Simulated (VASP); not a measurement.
A run of VASP 6.6.1 is set up as follows.

The input INCAR:

```
  PREC = Accurate
  ENCUT = 400
  EDIFF = 1E-6
  ISMEAR = 0
  SIGMA = 0.04
  LREAL = F
  LASPH = T
  NELM = 120
  ALGO = Normal
  ISIF = 2
  LWAVE = F
  LCHARG = T
  LDIPOL = T
  IDIPOL = 3
  DIPOL = 0.5 0.5 0.722
  GGA = PE
  IVDW = 12
  LELF = T
  LVHAR = T
  LVACPOTAV = T
  NBANDS = 12
  GGA_COMPAT = F
  NELMDL = -8
```

File KPOINTS:

```
regular mesh
0
Gamma
  12 12 1
```

POSCAR

```
As
1.0
    3.5708955074      0.0000000000      0.0000000000
   -1.7854477537      3.0924862237      0.0000000000
    0.0000000000      0.0000000000     26.8892380006
As
2
Direct
    0.0000000000      1.0000000000      0.6963730337
    0.6666666667      0.3333333333      0.7482779630
```

Potentials or basis: VASP PAW PBE potentials, release 64 (As).

Run with:

```bash
$ cat potpaw_PBE.64/As/POTCAR > POTCAR
$ mpirun -np 1 vasp_std > vasp.out
```

Task: Predict the largest force.

Result: 0.124 eV/Å.

Task: Predict the band gap on the k mesh.

Result: 1.56 eV (least direct gap 2.04 eV).

Forces in eV/Å, atoms in the order of the input:
```
As   0.000  0.000 -0.124
As   0.000  0.000  0.124
```

Run time: the PBE+D3(BJ) single point behind this (2 atoms in its input) took 57 s of wall time on one MPI rank of Intel Xeon 8481C. The host was shared, so the time is rough.
